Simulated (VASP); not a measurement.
# CoSi2 (Imm2) in VASP: notebook

Runs on CoSi2. Level: PBEsol. Tasks: single point.

Program: VASP 6.6.1. These are calculated values, not measurements. Logs are shortened: lines on timing, memory, paths and dates and some standing lists are left out, and cuts for length are marked.

### Step 1. The cell of the first run

It takes space group Imm2 (No. 44, orthorhombic). The conventional cell has a = 3.757 Å, b = 5.313 Å, c = 3.757 Å, α = 90.00°, β = 90.00°, γ = 90.00°. Within 2.7 Å of Co (site symmetry mm2) lie 8 Si at 2.01 to 2.61 Å. Within 2.7 Å of Si (site symmetry m) lie 4 Co at 2.01 to 2.61 Å and 6 Si at 2.66 Å.

### Step 2. Single point, PBEsol (atoms displaced along a vibrational mode)

Input file INCAR:

```
PREC = Accurate ; ENCUT = 520
EDIFF = 1E-7 ; ISMEAR = 0
SIGMA = 0.15 ; LREAL = False
LASPH = True ; NELM = 100
ALGO = Normal ; ISIF = 2
LWAVE = False ; LCHARG = False
GGA = PS ; NBANDS = 16
```

Input file KPOINTS:

```
regular mesh
0
Gamma
  16 16 16
```

Input file POSCAR:

```
CoSi2
1.0
    0.0000000000      2.6562539604      2.6562539604
    2.6562539604      0.0000000000      2.6562539604
    2.6562539604      2.6562539604      0.0000000000
Co Si
1 2
Direct
    0.0000000000      0.0000000000     -0.0475730640
    0.2500000000      0.2500000000      0.2999133454
    0.7500000000      0.7500000000      0.7999133454
```

Potentials or basis: VASP PAW PBE potentials, release 64 (Co, Si).

Run with:

```bash
$ cat potpaw_PBE.64/Co/POTCAR potpaw_PBE.64/Si/POTCAR > POTCAR
$ mpirun -np 1 vasp_std > vasp.out
```

OUTCAR:

```text
PREC = Accurate
   ENCUT = 520
   EDIFF = 1E-7
   ISMEAR = 0
   LREAL = False
   LASPH = True
   NELM = 100
   ISIF = 2
   GGA = PS

 ion  position               nearest neighbor table
   1  0.000  0.000  0.952-   3 2.01   2 2.01   3 2.33   3 2.33   2 2.33   2 2.33   3 2.61   2 2.61

   2  0.250  0.250  0.300-   1 2.01   1 2.33   1 2.33   1 2.61   3 2.66   3 2.66   3 2.66   3 2.66
                             3 2.66   3 2.66
   3  0.750  0.750  0.800-   1 2.01   1 2.33   1 2.33   1 2.61   2 2.66   2 2.66   2 2.66   2 2.66
                             2 2.66   2 2.66

  LATTYP: Found a face centered cubic cell.
 ALAT       =     5.3125079208

  Lattice vectors:

 A1 = (   0.0000000000,   2.6562539604,   2.6562539604)
 A2 = (   2.6562539604,   0.0000000000,   2.6562539604)
 A3 = (   2.6562539604,   2.6562539604,   0.0000000000)

Analysis of symmetry for initial positions (statically):
=====================================================================
 Subroutine PRICEL returns:
 Original cell was already a primitive cell.

 Routine SETGRP: Setting up the symmetry group for a
 face centered cubic supercell.

 Subroutine GETGRP returns: Found  4 space group operations
 (whereof  4 operations were pure point group operations)
 out of a pool of 48 trial point group operations.

The static configuration has the point symmetry C_2v.

Analysis of symmetry for dynamics (positions and initial velocities):
=====================================================================
 Subroutine PRICEL returns:
 Original cell was already a primitive cell.

 Routine SETGRP: Setting up the symmetry group for a
 face centered cubic supercell.

 Subroutine GETGRP returns: Found  4 space group operations
 (whereof  4 operations were pure point group operations)
 out of a pool of 48 trial point group operations.

The dynamic configuration has the point symmetry C_2v.

 Subroutine INISYM returns: Found  4 space group operations
 (whereof  4 operations are pure point group operations),
 and found     1 'primitive' translations

----------------------------------------------------------------------------------------

                                     Primitive cell

  volume of cell :      37.4834

  direct lattice vectors                    reciprocal lattice vectors
     0.000000000  2.656253960  2.656253960    -0.188235013  0.188235013  0.188235013
     2.656253960  0.000000000  2.656253960     0.188235013 -0.188235013  0.188235013
     2.656253960  2.656253960  0.000000000     0.188235013  0.188235013 -0.188235013

  length of vectors
[... 86 lines left out ...]
   EDIFFG = 0.1E-05   stopping-criterion for IOM
   NSW    =      0    number of steps for IOM
   IBRION =     -1    ionic relax: 0-MD 1-quasi-New 2-CG
   NFREE  =      0    steps in history (QN), initial steepest desc. (CG)
   ISIF   =      2    stress and relaxation
   ISYM   =      2    0-nonsym 1-usesym 2-fastsym
   POTIM  = 0.5000    time-step for ionic-motion
   TEBEG  =    0.0;   TEEND  =   0.0 temperature during run
   PSTRESS=    0.0 pullay stress
   NELECT =      17.0000    total number of electrons
   NUPDOWN=      -1.0000    fix difference up-down
   EMIN   =  10.00;   EMAX   =-10.00  energy-range for DOS
   EFERMI =   0.00;   METHOD = LEGACY
   ISMEAR =     0;   SIGMA  =   0.15  broadening in eV -4-tet -1-fermi 0-gaus
   EFERMI_NEDOS =   21; number of points for ismear=-14 and -15
   IALGO  =     38    algorithm
   IMIX   =      4    mixing-type and parameters
     AMIX     =   0.40;   BMIX     =  1.00
     AMIX_MAG =   1.60;   BMIX_MAG =  1.00
  volume/ion in A,a.u.               =      12.49        84.32
  Fermi-wavevector in a.u.,A,eV,Ry     =   1.257800  2.376897 21.525240  1.582061
  Thomas-Fermi vector in A             =   2.391441
   LORBIT       =      0    0 simple, 1 ext, 2 COOP (PROOUT), +10 PAW based schemes
   GGA     = PS    functional components
   LHFCALC =     F    Hartree Fock is set to
   AEXX    =    0.0000 exact exchange contribution
   IVDW    =     0    specifies the selected vdW correction
   LEPSILON=     F    determine dielectric tensor
   LRPA    =     F    only Hartree local field effects (RPA)
 non-spin polarized calculation
 Gauss-broadening in eV      SIGMA  =   0.15
  energy-cutoff  :      520.00
  volume of cell :       37.48
 maximum number of plane-waves:      1036
   NGX = 13   NGY = 13   NGZ = 13

 number of electron      17.0000001 magnetization

 Free energy of the ion-electron system (eV)
  ---------------------------------------------------
  ext. energy  EPLUGINS =         0.00000000
  ---------------------------------------------------
  free energy    TOTEN  =       -20.05719413 eV

  energy without entropy =      -20.04463124  energy(sigma->0) =      -20.05091268

 E-fermi :  10.3891     XC(G=0): -11.9442

 val. band max:       10.3861562095   @ k =   0.0000  -0.3125   0.0625
 cond. band min:      10.3950916330   @ k =   0.0625   0.0000  -0.4375
 fundamental gap:      0.0089354235
 Fermi energy:        10.3890792428

 k-point     1 :       0.0000    0.0000    0.0000
  band No.  band energies     occupation
      1      -2.9570      2.00000
      2       5.9730      2.00000
      3       6.0924      2.00000
      4       6.2074      2.00000
      5       8.0700      2.00000
      6       8.1807      2.00000
[... 433 lines left out ...]
      3       6.1196      2.00000
      4       6.2972      2.00000
      5       7.7946      2.00000
      6       8.1939      2.00000
[... 8 lines left out ...]
     15      16.9200      0.00000
     16      17.1361      0.00000

 [... further k-points ...]

------------------------ aborting loop because EDIFF is reached ----------------------------------------

  FORCE on cell =-STRESS in cart. coord.  units (eV):
  Direction    XX          YY          ZZ          XY          YZ          ZX
  --------------------------------------------------------------------------------------
  -------------------------------------------------------------------------------------
  Total        2.4235531      2.4235531      3.7712773      2.8144500      0.0000000      0.0000000
  in kB      103.5915521    103.5915521    161.1982293    120.2999218      0.0000000      0.0000000
  external PRESSURE =     122.7937778 kB  Pullay stress =       0.0000000 kB

 VOLUME and BASIS-vectors are now :
 -----------------------------------------------------------------------------
  energy-cutoff  :      520.00
  volume of cell :       37.48
      direct lattice vectors                 reciprocal lattice vectors
     0.000000000  2.656253960  2.656253960    -0.188235013  0.188235013  0.188235013
     2.656253960  0.000000000  2.656253960     0.188235013 -0.188235013  0.188235013
     2.656253960  2.656253960  0.000000000     0.188235013  0.188235013 -0.188235013

 POSITION                                       TOTAL-FORCE (eV/Angst)
 -----------------------------------------------------------------------------------
      2.52989      2.52989      0.00000         3.908127      3.908127      0.000000
      1.46071      1.46071      1.32813        -1.954063     -1.954063      1.679299
      4.11696      4.11696      3.98438        -1.954063     -1.954063     -1.679299
 -----------------------------------------------------------------------------------
    total drift:                                0.000122      0.000122     -0.000003

  FREE ENERGIE OF THE ION-ELECTRON SYSTEM (eV)
  ---------------------------------------------------
  free  energy   TOTEN  =       -20.0571941309 eV

  energy  without entropy=      -20.0446312368  energy(sigma->0) =      -20.05091268
```

stdout:

```text
POSCAR found type information on POSCAR CoSi
 POSCAR found :  2 types and       3 ions
 scaLAPACK will be used
 -----------------------------------------------------------------------------
|                                                                             |
|                                                                             |
|     You enforced a specific xc type in the INCAR file but a different       |
|     I HOPE YOU KNOW WHAT YOU ARE DOING!                                     |
|                                                                             |
 -----------------------------------------------------------------------------

 LDA part: xc-table for (Slater+PW92), standard interpolation
 POSCAR, INCAR and KPOINTS ok, starting setup
 FFT: planning ... GRIDC
 FFT: planning ... GRID_SOFT
 FFT: planning ... GRID
 WAVECAR not read
 entering main loop
```

It took 2.4 min on 1 thread of Intel Xeon 6975P-C (Granite Rapids), shared host; peak memory 0.46 GiB.

What came out:

- Free energy: -20.0572 eV
- Pressure: 12.3 GPa
- Largest force: 5.527 eV/Å
- Band gap on the k mesh: zero (an odd number of electrons rules out a gap without spin polarisation)

Forces in eV/Å, atoms in the order of the input:
```
Co   3.908  3.908  0.000
Si  -1.954 -1.954  1.679
Si  -1.954 -1.954 -1.679
```

Levels at points of the mesh, in eV from the Fermi level:
```
           k point  band 6  band 7  band 8  band 9  band 10  band 11  band 12  band 13
(0.00, 0.00, 0.00)   -2.21    0.55    2.56    2.78     3.40     3.49     4.28     4.40
(0.50, 0.00, 0.00)   -2.22   -1.98   -0.22    0.08     1.65     3.44     4.14     4.36
(0.00, 0.00, 0.50)   -2.27   -1.88   -0.52   -0.04     2.18     3.50     3.84     4.49
(0.50, 0.50, 0.00)   -2.44   -2.16   -1.91   -1.61     1.46     2.73     8.46     9.50
(0.00, 0.50, 0.50)   -2.17   -2.02   -1.80   -1.71     1.42     2.66     8.72     9.62
```

Caveat: the cell differs from its parent crystal (atoms displaced along a vibrational mode); the cell stands under pressure; the PAW data sets were made with another functional, which shifts forces and pressure a little; the run has no spin polarisation. Spin polarisation is off, so any magnetic state and its effect on volume and gap are missing.

### Step 3. Single point, PBEsol (atoms displaced along a vibrational mode)

Input file INCAR:

```
PREC = Accurate
ENCUT = 520
EDIFF = 1E-7
ISMEAR = 0
SIGMA = 0.15
LREAL = False
LASPH = True
NELM = 100
ALGO = Normal
ISIF = 2
LWAVE = False
LCHARG = False
GGA = PS
NBANDS = 16
```

Input file KPOINTS:

```
Automatic mesh
0
Gamma
  16 16 16
```

Input file POSCAR:

```
CoSi2
1.0
    0.0000000000      2.6562539604      2.6562539604
    2.6562539604      0.0000000000      2.6562539604
    2.6562539604      2.6562539604      0.0000000000
Co Si
1 2
Direct
    0.0000000000      0.0000000000     -0.0285438384
    0.2500000000      0.2500000000      0.2799480073
    0.7500000000      0.7500000000      0.7799480073
```

Potentials or basis: VASP PAW PBE potentials, release 64 (Co, Si).

Run with:

```bash
$ cat potpaw_PBE.64/Co/POTCAR potpaw_PBE.64/Si/POTCAR > POTCAR
$ mpirun -np 1 vasp_std > vasp.out
```

OUTCAR:

```text
PREC = Accurate
   ENCUT = 520
   EDIFF = 1E-7
   ISMEAR = 0
   LREAL = False
   LASPH = True
   NELM = 100
   ISIF = 2
   GGA = PS

 ion  position               nearest neighbor table
   1  0.000  0.000  0.971-   3 2.12   2 2.12   3 2.31   3 2.31   2 2.31   2 2.31   2 2.48   3 2.48

   2  0.250  0.250  0.280-   1 2.12   1 2.31   1 2.31   1 2.48   3 2.66   3 2.66   3 2.66   3 2.66
                             3 2.66   3 2.66
   3  0.750  0.750  0.780-   1 2.12   1 2.31   1 2.31   1 2.48   2 2.66   2 2.66   2 2.66   2 2.66
                             2 2.66   2 2.66

  LATTYP: Found a face centered cubic cell.
 ALAT       =     5.3125079208

  Lattice vectors:

 A1 = (   0.0000000000,   2.6562539604,   2.6562539604)
 A2 = (   2.6562539604,   0.0000000000,   2.6562539604)
 A3 = (   2.6562539604,   2.6562539604,   0.0000000000)

Analysis of symmetry for initial positions (statically):
=====================================================================
 Subroutine PRICEL returns:
 Original cell was already a primitive cell.

 Routine SETGRP: Setting up the symmetry group for a
 face centered cubic supercell.

[... 170 lines left out ...]
 val. band max:       10.3395677399   @ k =  -0.1875   0.1250   0.0000
 cond. band min:      10.3419232951   @ k =   0.0625   0.0000   0.3750
 fundamental gap:      0.0023555553
 Fermi energy:        10.3418684622

 k-point     1 :       0.0000    0.0000    0.0000
  band No.  band energies     occupation
      1      -2.9726      2.00000
      2       6.0745      2.00000
      3       6.1241      2.00000
      4       6.1599      2.00000
      5       8.2474      2.00000
      6       8.2800      2.00000
[... 433 lines left out ...]
      3       6.1852      2.00000
      4       6.2996      2.00000
      5       7.9732      2.00000
      6       8.2938      2.00000
[... 8 lines left out ...]
     15      16.7474      0.00000
     16      17.0620      0.00000

 [... further k-points ...]

------------------------ aborting loop because EDIFF is reached ----------------------------------------

  FORCE on cell =-STRESS in cart. coord.  units (eV):
  Direction    XX          YY          ZZ          XY          YZ          ZX
  --------------------------------------------------------------------------------------
  -------------------------------------------------------------------------------------
  Total        0.9080819      0.9080819      1.2604551      1.0513109      0.0000000      0.0000000
  in kB       38.8147505     38.8147505     53.8764769     44.9368854      0.0000000      0.0000000
  external PRESSURE =      43.8353260 kB  Pullay stress =       0.0000000 kB

 VOLUME and BASIS-vectors are now :
 -----------------------------------------------------------------------------
  energy-cutoff  :      520.00
  volume of cell :       37.48
      direct lattice vectors                 reciprocal lattice vectors
     0.000000000  2.656253960  2.656253960    -0.188235013  0.188235013  0.188235013
     2.656253960  0.000000000  2.656253960     0.188235013 -0.188235013  0.188235013
     2.656253960  2.656253960  0.000000000     0.188235013  0.188235013 -0.188235013

 POSITION                                       TOTAL-FORCE (eV/Angst)
 -----------------------------------------------------------------------------------
      2.58043      2.58043      0.00000         2.102672      2.102672      0.000000
      1.40768      1.40768      1.32813        -1.051336     -1.051336      0.567904
      4.06393      4.06393      3.98438        -1.051336     -1.051336     -0.567904
 -----------------------------------------------------------------------------------
    total drift:                                0.000036      0.000036     -0.000003

  FREE ENERGIE OF THE ION-ELECTRON SYSTEM (eV)
  ---------------------------------------------------
  free  energy   TOTEN  =       -20.6716940004 eV

  energy  without entropy=      -20.6600909539  energy(sigma->0) =      -20.66589248
```

OSZICAR:

```text
N       E                     dE             d eps       ncg     rms          rms(c)
DAV:   1     0.598356081586E+02    0.59836E+02   -0.67901E+03 19896   0.103E+03
DAV:   2    -0.189511535863E+02   -0.78787E+02   -0.70344E+02 22072   0.204E+02
DAV:   3    -0.221984466449E+02   -0.32473E+01   -0.31881E+01 26288   0.459E+01
DAV:   4    -0.222543407020E+02   -0.55894E-01   -0.55859E-01 23464   0.575E+00
DAV:   5    -0.222560665762E+02   -0.17259E-02   -0.17258E-02 26584   0.105E+00    0.153E+01
DAV:   6    -0.254380726896E+02   -0.31820E+01   -0.24002E+01 21032   0.103E+02    0.167E+01
DAV:   7    -0.207337468966E+02    0.47043E+01   -0.10909E+01 25096   0.812E+01    0.357E+00
DAV:   8    -0.207054462618E+02    0.28301E-01   -0.71453E-01 23328   0.519E+00    0.184E+00
DAV:   9    -0.206721445595E+02    0.33302E-01   -0.84397E-02 25432   0.549E+00    0.489E-01
DAV:  10    -0.206717576960E+02    0.38686E-03   -0.60826E-03 27936   0.108E+00    0.108E-01
DAV:  11    -0.206716892564E+02    0.68440E-04   -0.55489E-04 27400   0.414E-01    0.489E-02
DAV:  12    -0.206716942091E+02   -0.49527E-05   -0.39258E-05 26704   0.697E-02    0.831E-03
DAV:  13    -0.206716939826E+02    0.22658E-06   -0.32561E-06 31224   0.282E-02    0.451E-03
DAV:  14    -0.206716940004E+02   -0.17863E-07   -0.42090E-07 22512   0.469E-03
   1 F= -.20671694E+02 E0= -.20665892E+02  d E =-.116030E-01
```

stdout:

```text
POSCAR found type information on POSCAR CoSi
 POSCAR found :  2 types and       3 ions
 scaLAPACK will be used
 -----------------------------------------------------------------------------
|                                                                             |
|                                                                             |
|     You enforced a specific xc type in the INCAR file but a different       |
|     I HOPE YOU KNOW WHAT YOU ARE DOING!                                     |
|                                                                             |
 -----------------------------------------------------------------------------

 LDA part: xc-table for (Slater+PW92), standard interpolation
 POSCAR, INCAR and KPOINTS ok, starting setup
 FFT: planning ... GRIDC
 FFT: planning ... GRID_SOFT
 FFT: planning ... GRID
 WAVECAR not read
 entering main loop
```

Run time: 2.4 min. Hardware: 1 thread of Intel Xeon 6975P-C (Granite Rapids), shared host; peak memory 0.45 GiB.

What came out:

```yaml
Free_energy: -20.6717 eV
Pressure: 4.4 GPa
Largest_force: 2.974 eV/Å
Band_gap_on_the_k_mesh: zero (an odd number of electrons rules out a gap without spin polarisation)
```

Forces on the atoms (eV/Å):
```
Co   2.103  2.103  0.000
Si  -1.051 -1.051  0.568
Si  -1.051 -1.051 -0.568
```

Stress tensor (GPa, compression positive):
```
3.88 4.49 0.00
4.49 3.88 0.00
0.00 0.00 5.39
```

Levels at points of the mesh, in eV from the Fermi level:
| k point | band 6 | band 7 | band 8 | band 9 | band 10 | band 11 | band 12 | band 13 |
| --- | --- | --- | --- | --- | --- | --- | --- | --- |
| (0.00, 0.00, 0.00) | -2.06 | 0.86 | 2.94 | 3.01 | 3.43 | 3.52 | 4.03 | 4.03 |
| (0.50, 0.00, 0.00) | -1.91 | -1.85 | -0.34 | -0.23 | 2.19 | 3.49 | 3.98 | 4.41 |
| (0.00, 0.00, 0.50) | -1.93 | -1.76 | -0.48 | -0.27 | 2.49 | 3.51 | 3.69 | 4.54 |
| (0.50, 0.50, 0.00) | -2.18 | -2.07 | -1.95 | -1.46 | 1.61 | 2.84 | 8.57 | 9.72 |
| (0.00, 0.50, 0.50) | -2.07 | -2.01 | -1.91 | -1.50 | 1.59 | 2.82 | 8.66 | 9.75 |

Caveat: the cell differs from its parent crystal (atoms displaced along a vibrational mode); the cell stands under pressure; the PAW data sets were made with another functional, which shifts forces and pressure a little; the run has no spin polarisation. Spin polarisation is off, so any magnetic state and its effect on volume and gap are missing.
